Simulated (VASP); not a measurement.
# Si2Ni (Fm-3m) in VASP: notebook, part 2 of 2

VASP 6.6.1. Earlier steps stand in the parts before.

## (3) Relaxation of cell and atoms, r2SCAN

This run uses another cell than the first one, of 13.48 Å³/atom.

Input file POSCAR:

```
Si2Ni
1.0
    0.0000000000      2.7241162132      2.7241162132
    2.7241162132      0.0000000000      2.7241162132
    2.7241162132      2.7241162132      0.0000000000
Si Ni
2 1
Direct
    0.2500000000      0.2500000000      0.2500000000
    0.7500000000      0.7500000000      0.7500000000
    0.0000000000      0.0000000000      0.0000000000
```

Input file INCAR.step1:

```
PREC = Accurate
ENCUT = 660
ISMEAR = 0
SIGMA = 0.1
LREAL = F
LASPH = T
NELM = 120
GGA = PE
ALGO = Normal
EDIFF = 1E-5
LWAVE = T
LCHARG = F
GGA_COMPAT = F
IBRION = 2
ISIF = 3
EDIFFG = -0.005
NELMIN = 4
NSW = 100
```

Input file INCAR.step2:

```
PREC = Accurate
ENCUT = 660
EDIFF = 1E-7
ISMEAR = 0
SIGMA = 0.1
LREAL = F
LASPH = T
NELM = 120
ALGO = Normal
ISIF = 3
LWAVE = F
LCHARG = F
METAGGA = R2SCAN
LMIXTAU = T
IBRION = 2
NSW = 70
EDIFFG = -0.02
ISTART = 1
GGA_COMPAT = F
NELMIN = 4
```

Input file KPOINTS:

```
regular mesh
0
Gamma
  14 14 14
```

Potentials or basis: VASP PAW PBE potentials, release 64 (Si, Ni).

On the command line:

```sh
$ cat potpaw_PBE.64/Si/POTCAR potpaw_PBE.64/Ni/POTCAR > POTCAR
$ cp INCAR.step1 INCAR
$ mpirun -np 1 vasp_std > vasp.out
$ cp INCAR.step2 INCAR
$ mpirun -np 1 vasp_std > vasp.out
```

OUTCAR:

```text
PREC = Accurate
   ENCUT = 660
   EDIFF = 1E-7
   ISMEAR = 0
   LREAL = F
   LASPH = T
   NELM = 120
   ISIF = 3
   METAGGA = R2SCAN
   IBRION = 2
   NSW = 70
   EDIFFG = -0.02
   ISTART = 1
   NELMIN = 4

 ion  position               nearest neighbor table
   1  0.250  0.250  0.250-   3 2.36   3 2.36   3 2.36   3 2.36   2 2.72   2 2.72   2 2.72   2 2.72
                             2 2.72   2 2.72
   2  0.750  0.750  0.750-   3 2.36   3 2.36   3 2.36   3 2.36   1 2.72   1 2.72   1 2.72   1 2.72
                             1 2.72   1 2.72
   3  0.000  0.000  0.000-   2 2.36   1 2.36   2 2.36   1 2.36   2 2.36   2 2.36   1 2.36   1 2.36

  LATTYP: Found a face centered cubic cell.
 ALAT       =     5.4482324264

  Lattice vectors:

 A1 = (   0.0000000000,   2.7241162132,   2.7241162132)
 A2 = (   2.7241162132,   0.0000000000,   2.7241162132)
 A3 = (   2.7241162132,   2.7241162132,   0.0000000000)

Analysis of symmetry for initial positions (statically):
=====================================================================
 Subroutine PRICEL returns:
 Original cell was already a primitive cell.

 Routine SETGRP: Setting up the symmetry group for a
 face centered cubic supercell.

 Subroutine GETGRP returns: Found 48 space group operations
 (whereof 48 operations were pure point group operations)
 out of a pool of 48 trial point group operations.

The static configuration has the point symmetry O_h .

Analysis of symmetry for dynamics (positions and initial velocities):
=====================================================================
 Subroutine PRICEL returns:
 Original cell was already a primitive cell.

 Routine SETGRP: Setting up the symmetry group for a
 face centered cubic supercell.

 Subroutine GETGRP returns: Found 48 space group operations
 (whereof 48 operations were pure point group operations)
 out of a pool of 48 trial point group operations.

The dynamic configuration has the point symmetry O_h .

 Subroutine INISYM returns: Found 48 space group operations
 (whereof 48 operations are pure point group operations),
 and found     1 'primitive' translations

----------------------------------------------------------------------------------------

                                     Primitive cell

  volume of cell :      40.4303

  direct lattice vectors                    reciprocal lattice vectors
     0.000000000  2.724116213  2.724116213    -0.183545767  0.183545767  0.183545767
     2.724116213  0.000000000  2.724116213     0.183545767 -0.183545767  0.183545767
     2.724116213  2.724116213  0.000000000     0.183545767  0.183545767 -0.183545767

  length of vectors
     3.852482094  3.852482094  3.852482094     0.317910594  0.317910594  0.317910594

  position of ions in fractional coordinates (direct lattice)
     0.250000000  0.250000000  0.250000000
     0.750000000  0.750000000  0.750000000
     0.000000000  0.000000000  0.000000000

  ion indices of the primitive-cell ions
   primitive index   ion index
                 1           1
                 2           2
                 3           3

----------------------------------------------------------------------------------------
[... 62 lines left out ...]
   ISTART =      1    job   : 0-new  1-cont  2-samecut
   ICHARG =      0    charge: 1-file 2-atom 10-const
   ISPIN  =      1    spin polarized calculation?
   LNONCOLLINEAR =      F non collinear calculations
   LSORBIT =      F    spin-orbit coupling
   LASPH  =      T    aspherical Exc in radial PAW
   ENCUT  =  660.0 eV  48.51 Ry    6.96 a.u.   8.07  8.07  8.07*2*pi/ulx,y,z
   NELM   =    120;   NELMIN=  4; NELMDL=  0     # of ELM steps
   EDIFF  = 0.1E-06   stopping-criterion for ELM
   LREAL  =      F    real-space projection
   EDIFFG = -.2E-01   stopping-criterion for IOM
   NSW    =     70    number of steps for IOM
   IBRION =      2    ionic relax: 0-MD 1-quasi-New 2-CG
   NFREE  =      1    steps in history (QN), initial steepest desc. (CG)
   ISIF   =      3    stress and relaxation
   ISYM   =      2    0-nonsym 1-usesym 2-fastsym
   POTIM  = 0.5000    time-step for ionic-motion
   TEBEG  =    0.0;   TEEND  =   0.0 temperature during run
   PSTRESS=    0.0 pullay stress
   NELECT =      18.0000    total number of electrons
   NUPDOWN=      -1.0000    fix difference up-down
   EMIN   =  10.00;   EMAX   =-10.00  energy-range for DOS
   EFERMI =   0.00;   METHOD = LEGACY
   ISMEAR =     0;   SIGMA  =   0.10  broadening in eV -4-tet -1-fermi 0-gaus
   EFERMI_NEDOS =   21; number of points for ismear=-14 and -15
   IALGO  =     38    algorithm
   IMIX   =      4    mixing-type and parameters
     AMIX     =   0.40;   BMIX     =  1.00
     AMIX_MAG =   1.60;   BMIX_MAG =  1.00
  volume/ion in A,a.u.               =      13.48        90.95
  Fermi-wavevector in a.u.,A,eV,Ry     =   1.250058  2.362266 21.261064  1.562644
  Thomas-Fermi vector in A             =   2.384070
   LORBIT       =      0    0 simple, 1 ext, 2 COOP (PROOUT), +10 PAW based schemes
   METAGGA = R2SCAN    functional components
   LHFCALC =     F    Hartree Fock is set to
   AEXX    =    0.0000 exact exchange contribution
   IVDW    =     0    specifies the selected vdW correction
   LEPSILON=     F    determine dielectric tensor
   LRPA    =     F    only Hartree local field effects (RPA)
 conjugate gradient relaxation of ions
 non-spin polarized calculation
 Gauss-broadening in eV      SIGMA  =   0.10
  energy-cutoff  :      660.00
  volume of cell :       40.43
 maximum number of plane-waves:      1588
   NGX = 17   NGY = 17   NGZ = 17

--------------------------------------- Ionic step        1  -------------------------------------------

 number of electron      17.9999998 magnetization

 Free energy of the ion-electron system (eV)
  ---------------------------------------------------
  ext. energy  EPLUGINS =         0.00000000
  ---------------------------------------------------
  free energy    TOTEN  =       -30.51330332 eV

  energy without entropy =      -30.50906434  energy(sigma->0) =      -30.51118383

------------------------ aborting loop because EDIFF is reached ----------------------------------------

  FORCE on cell =-STRESS in cart. coord.  units (eV):
  Direction    XX          YY          ZZ          XY          YZ          ZX
  --------------------------------------------------------------------------------------
  -------------------------------------------------------------------------------------
  Total       -1.2364352     -1.2364352     -1.2364352      0.0000000     -0.0000000     -0.0000000
  in kB      -48.9976271    -48.9976271    -48.9976271      0.0000000     -0.0000000     -0.0000000
  external PRESSURE =     -48.9976271 kB  Pullay stress =       0.0000000 kB
[... 61 lines left out ...]
--------------------------------------- Ionic step        3  -------------------------------------------

 number of electron      18.0000006 magnetization

 Free energy of the ion-electron system (eV)
  ---------------------------------------------------
  ext. energy  EPLUGINS =         0.00000000
  ---------------------------------------------------
  free energy    TOTEN  =       -30.53660623 eV

  energy without entropy =      -30.53219043  energy(sigma->0) =      -30.53439833

 E-fermi :  10.7052     XC(G=0): -12.4314

 val. band max:       10.6888877014   @ k =   0.3571   0.2857   0.0714
 cond. band min:      10.7065302849   @ k =   0.2143   0.0000   0.0000
 fundamental gap:      0.0176425835
 Fermi energy:        10.7051680030

 k-point     1 :       0.0000    0.0000    0.0000
  band No.  band energies     occupation
      1      -4.0964      2.00000
      2       5.0578      2.00000
      3       5.0578      2.00000
      4       5.0578      2.00000
      5       6.8225      2.00000
      6       6.8225      2.00000
      7      10.7959      0.19936
      8      12.3926      0.00000
      9      12.3926      0.00000
     10      12.3926      0.00000
     11      12.9305      0.00000
     12      12.9305      0.00000
     13      12.9305      0.00000
[... 354 lines left out ...]
  band No.  band energies     occupation
      1      -2.9306      2.00000
      2       3.4848      2.00000
      3       5.2210      2.00000
      4       5.2794      2.00000
      5       6.2702      2.00000
      6       6.9670      2.00000
      7       8.0231      2.00000
      8       9.1670      2.00000
      9       9.7947      2.00000
     10      11.1675      0.00000
     11      13.8433      0.00000
     12      14.5408      0.00000
     13      14.9579      0.00000

 [... further k-points ...]

------------------------ aborting loop because EDIFF is reached ----------------------------------------

  FORCE on cell =-STRESS in cart. coord.  units (eV):
  Direction    XX          YY          ZZ          XY          YZ          ZX
  --------------------------------------------------------------------------------------
  -------------------------------------------------------------------------------------
  Total        0.0255914      0.0255914      0.0255914      0.0000000      0.0000000      0.0000000
  in kB        1.0510453      1.0510453      1.0510453      0.0000000      0.0000000      0.0000000
  external PRESSURE =       1.0510453 kB  Pullay stress =       0.0000000 kB
[... 18 lines left out ...]
  FREE ENERGIE OF THE ION-ELECTRON SYSTEM (eV)
  ---------------------------------------------------
  free  energy   TOTEN  =       -30.5366062322 eV

  energy  without entropy=      -30.5321904275  energy(sigma->0) =      -30.53439833

 reached required accuracy - stopping structural energy minimisation
```

Run time: 15 min. Hardware: 1 thread of Oxide Virtual Turin-like, shared host; peak memory 0.22 GiB.

Results:

- Free energy: -30.5366 eV
- Relaxed volume: 13.00 Å³/atom
- Relaxed cell: a = 3.807 Å, b = 3.807 Å, c = 3.807 Å, α = 60.00°, β = 60.00°, γ = 60.00°
- Space group after relaxing (to 0.1 Å): Fm-3m (No. 225)
- Energy gained by relaxing: 7.8 meV/atom
- Ionic steps: 3
- Pressure after relaxing: 0.1 GPa
- Band gap on the k mesh: zero (bands 9 and 10 overlap by 2.12 eV)

The path:
```
step  energy change (eV)  largest force (eV/Å)  pressure (GPa)  volume (Å³)
   1              0.0000                0.0000           -4.90        40.43
   2             -0.0110                0.0000            4.21        38.07
   3             -0.0233                0.0000            0.11        39.01
```

Final structure:
```xyz
3
Lattice="0.0000 2.6918 2.6918 2.6918 0.0000 2.6918 2.6918 2.6918 0.0000" Properties=species:S:1:pos:R:3 pbc="T T T"
Si    1.3459    1.3459    1.3459
Si    4.0378    4.0378    4.0378
Ni    0.0000    0.0000    0.0000
```

Caveat: the PAW data sets were made with another functional, which shifts forces and pressure a little.

The gap in the log of VASP goes by the Fermi energy; the results here count the filled bands.